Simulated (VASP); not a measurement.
# CaO (Fm-3m) in VASP: further runs

The runs below take CaO through relaxation of cell and atoms, single point, with r2SCAN.

Program: VASP 6.6.1. These are calculated values, not measurements. Logs are shortened: lines on timing, memory, paths and dates and some standing lists are left out, and cuts for length are marked.

**1. The cell of the first run**

Symmetry: Fm-3m, No. 225, cubic system. The conventional cell has a = 4.795 Å, b = 4.795 Å, c = 4.795 Å, α = 90.00°, β = 90.00°, γ = 90.00°. Ca (site symmetry m-3m) has 6 O at 2.40 Å within 3.2 Å. O (site symmetry m-3m) has 6 Ca at 2.40 Å within 3.2 Å.

**2. Relaxation of cell and atoms, r2SCAN**

Input file POSCAR:

```
CaO
1.0
    0.0000000000      2.3974452313      2.3974452313
    2.3974452313      0.0000000000      2.3974452313
    2.3974452313      2.3974452313      0.0000000000
Ca O
1 1
Direct
    0.0000000000      0.0000000000      0.0000000000
    0.5000000000      0.5000000000      0.5000000000
```

Input file INCAR.step1:

```
SYSTEM = CaO
PREC = Accurate
ENCUT = 660
ISMEAR = 0
SIGMA = 0.01
LREAL = .FALSE.
LASPH = .TRUE.
NELM = 120
GGA = PE
ALGO = Normal
EDIFF = 1E-5
LWAVE = .TRUE.
LCHARG = .FALSE.
GGA_COMPAT = .FALSE.
IBRION = 2
ISIF = 3
EDIFFG = -0.005
NELMIN = 4
NSW = 100
```

Input file INCAR.step2:

```
SYSTEM = CaO
PREC = Accurate
ENCUT = 660
EDIFF = 1E-7
ISMEAR = 0
SIGMA = 0.01
LREAL = .FALSE.
LASPH = .TRUE.
NELM = 120
ALGO = Normal
ISIF = 3
LWAVE = .FALSE.
LCHARG = .FALSE.
METAGGA = R2SCAN
LMIXTAU = .TRUE.
IBRION = 2
NSW = 80
EDIFFG = -0.001
ISTART = 1
GGA_COMPAT = .FALSE.
NELMIN = 4
```

Input file KPOINTS:

```
regular mesh
0
G
  8 8 8
  0 0 0
```

Potentials or basis: VASP PAW PBE potentials, release 64 (Ca_sv, O).

Started as:

```console
cat potpaw_PBE.64/Ca_sv/POTCAR potpaw_PBE.64/O/POTCAR > POTCAR
cp INCAR.step1 INCAR
mpirun -np 1 vasp_std > vasp.out
cp INCAR.step2 INCAR
mpirun -np 1 vasp_std > vasp.out
```

OUTCAR:

```text
SYSTEM = CaO
   PREC = Accurate
   ENCUT = 660
   EDIFF = 1E-7
   ISMEAR = 0
   LREAL = .FALSE.
   LASPH = .TRUE.
   NELM = 120
   ISIF = 3
   METAGGA = R2SCAN
   IBRION = 2
   NSW = 80
   EDIFFG = -0.001
   ISTART = 1
   NELMIN = 4

 ion  position               nearest neighbor table
   1  0.000  0.000  0.000-   2 2.40   2 2.40   2 2.40   2 2.40   2 2.40   2 2.40
   2  0.500  0.500  0.500-   1 2.40   1 2.40   1 2.40   1 2.40   1 2.40   1 2.40

  LATTYP: Found a face centered cubic cell.
 ALAT       =     4.7948904626

  Lattice vectors:

 A1 = (   0.0000000000,   2.3974452313,   2.3974452313)
 A2 = (   2.3974452313,   0.0000000000,   2.3974452313)
 A3 = (   2.3974452313,   2.3974452313,   0.0000000000)

Analysis of symmetry for initial positions (statically):
=====================================================================
 Subroutine PRICEL returns:
 Original cell was already a primitive cell.

 Routine SETGRP: Setting up the symmetry group for a
 face centered cubic supercell.

 Subroutine GETGRP returns: Found 48 space group operations
 (whereof 48 operations were pure point group operations)
 out of a pool of 48 trial point group operations.

The static configuration has the point symmetry O_h .

Analysis of symmetry for dynamics (positions and initial velocities):
=====================================================================
 Subroutine PRICEL returns:
 Original cell was already a primitive cell.

 Routine SETGRP: Setting up the symmetry group for a
 face centered cubic supercell.

 Subroutine GETGRP returns: Found 48 space group operations
 (whereof 48 operations were pure point group operations)
 out of a pool of 48 trial point group operations.

The dynamic configuration has the point symmetry O_h .

 Subroutine INISYM returns: Found 48 space group operations
 (whereof 48 operations are pure point group operations),
 and found     1 'primitive' translations

----------------------------------------------------------------------------------------

                                     Primitive cell

  volume of cell :      27.5598

  direct lattice vectors                    reciprocal lattice vectors
     0.000000000  2.397445231  2.397445231    -0.208555338  0.208555338  0.208555338
     2.397445231  0.000000000  2.397445231     0.208555338 -0.208555338  0.208555338
     2.397445231  2.397445231  0.000000000     0.208555338  0.208555338 -0.208555338

  length of vectors
     3.390499561  3.390499561  3.390499561     0.361228441  0.361228441  0.361228441

  position of ions in fractional coordinates (direct lattice)
     0.000000000  0.000000000  0.000000000
     0.500000000  0.500000000  0.500000000

  ion indices of the primitive-cell ions
   primitive index   ion index
                 1           1
                 2           2

----------------------------------------------------------------------------------------

 KPOINTS: regular mesh

Automatic generation of k-mesh.
 Grid dimensions read from file:
 generate k-points for:    8    8    8

 Generating k-lattice:

  Cartesian coordinates                     Fractional coordinates (reciprocal lattice)
    -0.026069417  0.026069417  0.026069417     0.125000000  0.000000000  0.000000000
     0.026069417 -0.026069417  0.026069417     0.000000000  0.125000000  0.000000000
     0.026069417  0.026069417 -0.026069417     0.000000000  0.000000000  0.125000000

  Length of vectors
     0.045153555  0.045153555  0.045153555

  Shift w.r.t. Gamma in fractional coordinates (k-lattice)
     0.000000000  0.000000000  0.000000000

 Subroutine IBZKPT returns following result:
 ===========================================

 Found     29 irreducible k-points:

 Following reciprocal coordinates:
            Coordinates               Weight
  0.000000  0.000000  0.000000      1.000000
  0.125000  0.000000  0.000000      8.000000
  0.250000  0.000000  0.000000      8.000000
  0.375000  0.000000  0.000000      8.000000
  0.500000  0.000000  0.000000      4.000000
  0.125000  0.125000  0.000000      6.000000
[... 16 lines left out ...]
  0.500000  0.250000  0.125000     48.000000
 -0.375000  0.250000  0.125000     24.000000
 [... further k-points ...]
   k-points           NKPTS =     29   k-points in BZ     NKDIM =     29   number of bands    NBANDS=     12
   number of dos      NEDOS =    301   number of ions     NIONS =      2
   total plane-waves  NPLWV =  21952
   dimension x,y,z NGX =    28 NGY =   28 NGZ =   28
   dimension x,y,z NGXF=    56 NGYF=   56 NGZF=   56
   ions per type =               1   1
   NGX,Y,Z   is equivalent  to a cutoff of  13.73, 13.73, 13.73 a.u.
   NGXF,Y,Z  is equivalent  to a cutoff of  27.46, 27.46, 27.46 a.u.
 SYSTEM =  CaO
   PREC   = accura    normal or accurate (medium, high low for compatibility)
   ISTART =      1    job   : 0-new  1-cont  2-samecut
   ICHARG =      0    charge: 1-file 2-atom 10-const
   ISPIN  =      1    spin polarized calculation?
   LNONCOLLINEAR =      F non collinear calculations
   LSORBIT =      F    spin-orbit coupling
   LASPH  =      T    aspherical Exc in radial PAW
   ENCUT  =  660.0 eV  48.51 Ry    6.96 a.u.   7.10  7.10  7.10*2*pi/ulx,y,z
   NELM   =    120;   NELMIN=  4; NELMDL=  0     # of ELM steps
   EDIFF  = 0.1E-06   stopping-criterion for ELM
   LREAL  =      F    real-space projection
   EDIFFG = -.1E-02   stopping-criterion for IOM
   NSW    =     80    number of steps for IOM
   IBRION =      2    ionic relax: 0-MD 1-quasi-New 2-CG
   NFREE  =      1    steps in history (QN), initial steepest desc. (CG)
   ISIF   =      3    stress and relaxation
   ISYM   =      2    0-nonsym 1-usesym 2-fastsym
   POTIM  = 0.5000    time-step for ionic-motion
   TEBEG  =    0.0;   TEEND  =   0.0 temperature during run
   PSTRESS=    0.0 pullay stress
   NELECT =      16.0000    total number of electrons
   NUPDOWN=      -1.0000    fix difference up-down
   EMIN   =  10.00;   EMAX   =-10.00  energy-range for DOS
   EFERMI =   0.00;   METHOD = LEGACY
   ISMEAR =     0;   SIGMA  =   0.01  broadening in eV -4-tet -1-fermi 0-gaus
   EFERMI_NEDOS =   21; number of points for ismear=-14 and -15
   IALGO  =     38    algorithm
   IMIX   =      4    mixing-type and parameters
     AMIX     =   0.40;   BMIX     =  1.00
     AMIX_MAG =   1.60;   BMIX_MAG =  1.00
  volume/ion in A,a.u.               =      13.78        92.99
  Fermi-wavevector in a.u.,A,eV,Ry     =   1.365703  2.580804 25.376819  1.865144
  Thomas-Fermi vector in A             =   2.491908
   LORBIT       =      0    0 simple, 1 ext, 2 COOP (PROOUT), +10 PAW based schemes
   METAGGA = R2SCAN    functional components
   LHFCALC =     F    Hartree Fock is set to
   AEXX    =    0.0000 exact exchange contribution
   IVDW    =     0    specifies the selected vdW correction
   LEPSILON=     F    determine dielectric tensor
   LRPA    =     F    only Hartree local field effects (RPA)
 conjugate gradient relaxation of ions
 non-spin polarized calculation
 Gauss-broadening in eV      SIGMA  =   0.01
  energy-cutoff  :      660.00
  volume of cell :       27.56
 maximum number of plane-waves:      1072
   NGX = 15   NGY = 15   NGZ = 15

--------------------------------------- Ionic step        1  -------------------------------------------

 number of electron      15.9999997 magnetization

 Free energy of the ion-electron system (eV)
  ---------------------------------------------------
  ext. energy  EPLUGINS =         0.00000000
  ---------------------------------------------------
  free energy    TOTEN  =       -19.45857496 eV

  energy without entropy =      -19.45857496  energy(sigma->0) =      -19.45857496

------------------------ aborting loop because EDIFF is reached ----------------------------------------

  FORCE on cell =-STRESS in cart. coord.  units (eV):
  Direction    XX          YY          ZZ          XY          YZ          ZX
  --------------------------------------------------------------------------------------
  -------------------------------------------------------------------------------------
  Total        0.1570673      0.1570673      0.1570673      0.0000000      0.0000000     -0.0000000
  in kB        9.1310431      9.1310431      9.1310431      0.0000000      0.0000000     -0.0000000
  external PRESSURE =       9.1310431 kB  Pullay stress =       0.0000000 kB
[... 57 lines left out ...]
  energy  without entropy=      -19.4590277374  energy(sigma->0) =      -19.45902774

--------------------------------------- Ionic step        3  -------------------------------------------

 number of electron      15.9999997 magnetization

 Free energy of the ion-electron system (eV)
  ---------------------------------------------------
  ext. energy  EPLUGINS =         0.00000000
  ---------------------------------------------------
  free energy    TOTEN  =       -19.45916788 eV

  energy without entropy =      -19.45916788  energy(sigma->0) =      -19.45916788

 E-fermi :   2.1071     XC(G=0): -11.0714

 val. band max:        2.0102642662   @ k =   0.0000   0.0000   0.0000
 cond. band min:       6.2010374482   @ k =   0.5000   0.5000   0.0000
 fundamental gap:      4.1907731820
 Fermi energy:         2.1071342819

 k-point     1 :       0.0000    0.0000    0.0000
  band No.  band energies     occupation
      1     -37.0463      2.00000
      2     -16.9386      2.00000
      3     -16.9386      2.00000
      4     -16.9386      2.00000
      5     -14.4620      2.00000
      6       2.0103      2.00000
      7       2.0103      2.00000
      8       2.0103      2.00000
      9       7.4353      0.00000
     10       8.8641      0.00000
     11       8.8641      0.00000
     12       8.8641      0.00000
[... 331 lines left out ...]
 k-point    24 :      -0.3750    0.2500    0.1250
  band No.  band energies     occupation
      1     -36.9295      2.00000
      2     -17.8941      2.00000
      3     -17.1731      2.00000
      4     -17.0621      2.00000
      5     -13.4877      2.00000
      6      -0.0137      2.00000
      7       0.8928      2.00000
      8       0.9590      2.00000
      9       9.3899      0.00000
     10       9.4787      0.00000
     11      11.4610      0.00000
     12      11.6795      0.00000

 [... further k-points ...]

------------------------ aborting loop because EDIFF is reached ----------------------------------------

  FORCE on cell =-STRESS in cart. coord.  units (eV):
  Direction    XX          YY          ZZ          XY          YZ          ZX
  --------------------------------------------------------------------------------------
  -------------------------------------------------------------------------------------
  Total        0.0014537      0.0014537      0.0014537      0.0000000      0.0000000      0.0000000
  in kB        0.0838684      0.0838684      0.0838684      0.0000000      0.0000000      0.0000000
  external PRESSURE =       0.0838684 kB  Pullay stress =       0.0000000 kB
[... 17 lines left out ...]
  FREE ENERGIE OF THE ION-ELECTRON SYSTEM (eV)
  ---------------------------------------------------
  free  energy   TOTEN  =       -19.4591678758 eV

  energy  without entropy=      -19.4591678758  energy(sigma->0) =      -19.45916788

 reached required accuracy - stopping structural energy minimisation
```

Run time: 3.3 min. Hardware: 1 thread of Intel Xeon 8481C, shared host; peak memory 0.18 GiB.

Results:

```yaml
Free_energy: -19.4592 eV
Relaxed_volume: 13.89 Å³/atom
Relaxed_cell: a = 3.399 Å, b = 3.399 Å, c = 3.399 Å, α = 60.00°, β = 60.00°, γ = 60.00°
Space_group_after_relaxing_to_0.1_Å: Fm-3m (No. 225)
Energy_gained_by_relaxing: 0.3 meV/atom
Ionic_steps: 3
Pressure_after_relaxing: 0.0 GPa
Band_gap_on_the_k_mesh: 4.19 eV (least direct gap 4.56 eV)
```

Step by step:
```csv
step,energy change (eV),largest force (eV/Å),pressure (GPa),volume (Å³)
1,0.0000,0.0000,0.91,27.56
2,-0.0005,0.0000,-0.42,27.87
3,-0.0006,0.0000,0.01,27.77
```

Final structure:
```cif
data_structure
_symmetry_space_group_name_H-M 'P 1'
_symmetry_Int_Tables_number 1
_cell_length_a 3.3991
_cell_length_b 3.3991
_cell_length_c 3.3991
_cell_angle_alpha 60.000
_cell_angle_beta 60.000
_cell_angle_gamma 60.000
_cell_volume 27.77
loop_
_atom_site_label
_atom_site_type_symbol
_atom_site_fract_x
_atom_site_fract_y
_atom_site_fract_z
_atom_site_occupancy
Ca1 Ca 0.00000 0.00000 0.00000 1
O1 O 0.50000 0.50000 0.50000 1
```

Levels at points of the mesh, in eV from the valence-band top:
```tsv
k point	band 6	band 7	band 8	band 9	band 10	band 11
(0.00, 0.00, 0.00)	0.00	0.00	0.00	5.42	6.85	6.85
(0.50, 0.00, 0.00)	-2.60	-1.20	-1.20	7.70	9.05	9.05
(0.50, 0.50, 0.00)	-1.29	-0.37	-0.37	4.19	8.76	9.63
```

Caveat: the PAW data sets were made with another functional, which shifts forces and pressure a little.

**3. Single point, r2SCAN**

This run uses another cell than the first one, of 11.33 Å³/atom.

Input file POSCAR:

```
CaO
1.0
    0.0000000000      2.2459877822      2.2459877822
    2.2459877822      0.0000000000      2.2459877822
    2.2459877822      2.2459877822      0.0000000000
Ca O
1 1
Direct
    0.0000000000      0.0000000000      0.0000000000
    0.5000000000      0.5000000000      0.5000000000
```

Input file INCAR.step1:

```
PREC = Accurate
ENCUT = 660
ISMEAR = 0
SIGMA = 0.02
LREAL = False
LASPH = True
NELM = 120
NBANDS = 15
GGA = PE
ALGO = Normal
EDIFF = 1E-5
LWAVE = True
LCHARG = False
GGA_COMPAT = False
```

Input file INCAR.step2:

```
PREC = Accurate
ENCUT = 660
EDIFF = 1E-6
ISMEAR = 0
SIGMA = 0.02
LREAL = False
LASPH = True
NELM = 120
ALGO = Normal
ISIF = 2
LWAVE = False
LCHARG = False
METAGGA = R2SCAN
LMIXTAU = True
NBANDS = 15
ISTART = 1
GGA_COMPAT = False
```

Input file KPOINTS:

```
regular mesh
0
Gamma
  10 10 10
```

Potentials or basis: VASP PAW PBE potentials, release 64 (Ca_sv, O).

Started as:

```console
cat potpaw_PBE.64/Ca_sv/POTCAR potpaw_PBE.64/O/POTCAR > POTCAR
cp INCAR.step1 INCAR
mpirun -np 1 vasp_std > vasp.out
cp INCAR.step2 INCAR
mpirun -np 1 vasp_std > vasp.out
```

Wall time 1.9 min (1 thread of Intel Xeon (Emerald Rapids), shared host); peak memory 0.18 GiB.

It converged, with:

```
Free energy            : -18.9560 eV
Pressure               : 37.1 GPa
Band gap on the k mesh : 4.02 eV (least direct gap 4.30 eV)
```

Levels at points of the mesh, in eV from the valence-band top:
```csv
k point,band 6,band 7,band 8,band 9,band 10,band 11
"(0.00, 0.00, 0.00)",0.00,0.00,0.00,7.29,7.29,7.29
"(0.50, 0.00, 0.00)",-3.12,-1.69,-1.69,8.69,10.19,10.19
"(0.50, 0.50, 0.00)",-1.07,-0.28,-0.28,4.02,10.41,10.80
```

Caveat: the cell stands under pressure; the PAW data sets were made with another functional, which shifts forces and pressure a little.

**4. Relaxation of cell and atoms, r2SCAN, target pressure 35 GPa, at which the enthalpy is minimised**

This run uses another cell than the first one, of 11.33 Å³/atom.

Input file POSCAR:

```
CaO
1.0
    0.0000000000      2.2457549909      2.2457549909
    2.2457549909      0.0000000000      2.2457549909
    2.2457549909      2.2457549909      0.0000000000
Ca O
1 1
Direct
    0.0000000000      0.0000000000      0.0000000000
    0.5000000000      0.5000000000      0.5000000000
```

Input file INCAR.step1:

```
  PREC = Accurate
  ENCUT = 660
  ISMEAR = 0
  SIGMA = 0.01
  LREAL = F
  LASPH = T
  NELM = 120
  GGA = PE
  ALGO = Normal
  EDIFF = 1E-5
  LWAVE = T
  LCHARG = F
  GGA_COMPAT = F
  IBRION = 2
  ISIF = 3
  EDIFFG = -0.005
  NELMIN = 4
  NSW = 100
```

Input file INCAR.step2:

```
  PREC = Accurate
  ENCUT = 660
  EDIFF = 1E-7
  ISMEAR = 0
  SIGMA = 0.01
  LREAL = F
  LASPH = T
  NELM = 120
  ALGO = Normal
  ISIF = 3
  LWAVE = F
  LCHARG = F
  METAGGA = R2SCAN
  LMIXTAU = T
  IBRION = 2
  NSW = 80
  EDIFFG = -0.002
  PSTRESS = 350.0
  ISTART = 1
  GGA_COMPAT = F
  NELMIN = 4
```

Input file KPOINTS:

```
Automatic mesh
0
Gamma
  10 10 10
```

Potentials or basis: VASP PAW PBE potentials, release 64 (Ca_sv, O).

Started as:

```console
cat potpaw_PBE.64/Ca_sv/POTCAR potpaw_PBE.64/O/POTCAR > POTCAR
cp INCAR.step1 INCAR
mpirun -np 1 vasp_std > vasp.out
cp INCAR.step2 INCAR
mpirun -np 1 vasp_std > vasp.out
```

OUTCAR:

```text
PREC = Accurate
   ENCUT = 660
   EDIFF = 1E-7
   ISMEAR = 0
   LREAL = F
   LASPH = T
   NELM = 120
   ISIF = 3
   METAGGA = R2SCAN
   IBRION = 2
   NSW = 80
   EDIFFG = -0.002
   PSTRESS = 350.0
   ISTART = 1
   NELMIN = 4

 ion  position               nearest neighbor table
   1  0.000  0.000  0.000-   2 2.25   2 2.25   2 2.25   2 2.25   2 2.25   2 2.25
   2  0.500  0.500  0.500-   1 2.25   1 2.25   1 2.25   1 2.25   1 2.25   1 2.25

  LATTYP: Found a face centered cubic cell.
 ALAT       =     4.4915099818

  Lattice vectors:

 A1 = (   0.0000000000,   2.2457549909,   2.2457549909)
 A2 = (   2.2457549909,   0.0000000000,   2.2457549909)
 A3 = (   2.2457549909,   2.2457549909,   0.0000000000)

Analysis of symmetry for initial positions (statically):
[... 269 lines left out ...]
      1     -35.0868      2.00000
      2     -14.7661      2.00000
      3     -14.7661      2.00000
      4     -14.7661      2.00000
      5     -13.6059      2.00000
      6       3.2439      2.00000
      7       3.2439      2.00000
      8       3.2439      2.00000
      9      10.5178      0.00000
     10      10.5237      0.00000
     11      10.5237      0.00000
     12      10.5237      0.00000
[... 331 lines left out ...]
 k-point    24 :       0.4000    0.3000    0.0000
  band No.  band energies     occupation
      1     -34.8368      2.00000
      2     -16.2256      2.00000
      3     -15.1496      2.00000
      4     -15.0898      2.00000
      5     -12.6266      2.00000
      6       1.4612      2.00000
      7       2.6776      2.00000
      8       2.7828      2.00000
      9       8.1193      0.00000
     10      13.2664      0.00000
     11      13.8833      0.00000
     12      14.0811      0.00000

 [... further k-points ...]

------------------------ aborting loop because EDIFF is reached ----------------------------------------

  FORCE on cell =-STRESS in cart. coord.  units (eV):
  Direction    XX          YY          ZZ          XY          YZ          ZX
  --------------------------------------------------------------------------------------
  -------------------------------------------------------------------------------------
  Total        4.9920287      4.9920287      4.9920287      0.0000000      0.0000000      0.0000000
  in kB      350.1591389    350.1591389    350.1591389      0.0000000      0.0000000      0.0000000
  external PRESSURE =       0.1591389 kB  Pullay stress =     350.0000000 kB
[... 21 lines left out ...]
  energy  without entropy=      -18.9968467166  energy(sigma->0) =      -18.99684672

  enthalpy is  TOTEN    =       -14.0070868111 eV   P V=        4.9897599055

 reached required accuracy - stopping structural energy minimisation
```

Wall time 5.9 min (1 thread of Intel Xeon 8481C, shared host); peak memory 0.18 GiB.

What came out:

```yaml
Free_energy: -18.9968 eV
Relaxed_volume: 11.42 Å³/atom
Relaxed_cell: a = 3.185 Å, b = 3.185 Å, c = 3.185 Å, α = 60.00°, β = 60.00°, γ = 60.00°
Space_group_after_relaxing_to_0.1_Å: Fm-3m (No. 225)
Energy_change_on_relaxing_the_run_minimises_the_enthalpy: -21.3 meV/atom
Ionic_steps: 3
Pressure_after_relaxing: 35.0 GPa
Band_gap_on_the_k_mesh: 4.03 eV (least direct gap 4.32 eV)
```

The path:
```tsv
step	energy change (eV)	largest force (eV/Å)	pressure (GPa)	volume (Å³)
1	0.0000	0.0000	37.17	22.65
2	-0.1084	0.0000	31.58	23.16
3	-0.0425	0.0000	35.02	22.84
```

Final structure:
```yaml
crystal:
  lattice:
    - [0.00000, 2.25198, 2.25198]
    - [2.25198, 0.00000, 2.25198]
    - [2.25198, 2.25198, 0.00000]
  atoms:
    - { symbol: Ca, position: [0.00000, 0.00000, 0.00000] }
    - { symbol: O, position: [0.50000, 0.50000, 0.50000] }
```

Caveat: the cell is relaxed towards a set pressure, so the run minimises the enthalpy, not the energy; the PAW data sets were made with another functional, which shifts forces and pressure a little.

(Continued in part 2 of 2.)
